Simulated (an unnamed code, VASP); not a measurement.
CdTe in VASP and in the unnamed code

```
CELL_PARAMETERS angstrom
4.67805 0.00000 0.00000
0.00000 6.61577 0.00000
0.00000 0.00000 18.33900
ATOMIC_POSITIONS crystal
Cd 0.00000 0.83856 0.48017
Cd 0.50000 0.33858 0.51984
Te 0.50000 0.66141 0.42265
Te 0.00000 0.16145 0.57734
```

Alike in both runs: functional PBE; k mesh 6 × 4 × 1; occupations fermi-dirac, width 0.02 eV; no spin polarisation.

The unnamed code relaxed the structure, and its values are those at the end. VASP's run is a single point on that final structure, the one shown.

```csv
,VASP,unnamed code
version,VASP 6.6.1,unnamed code
potentials or method,"VASP PAW PBE potentials, release 64 (Cd, Te), cutoff 520 eV","all-electron LAPW, scalar-relativistic"
```

```csv
,VASP,unnamed code,unnamed code less VASP
gap on the k mesh at the Fermi level (eV),1.94,1.94,+0.006
rms of the force components (eV/Å),0.011,0.002,-0.0088
```

The unnamed code ran all-electron here, and VASP with PAW potentials.

Neither program's run includes spin-orbit coupling.

Time and hardware:

- unnamed code: 5.2 min of wall time on 1 thread of an AMD EPYC 7R43 (Zen 3), started by `dft run input.yaml --threads 1 --pin off --max-ram 3584MiB --backend cpu --events-out ev --progress --plain --runs-dir out`.

Each run was timed once on a host shared with other jobs, which can slow it. The unnamed code's time covers its whole relaxation, of 2 steps. The unnamed code was a development build. These times show the scale of the cost.
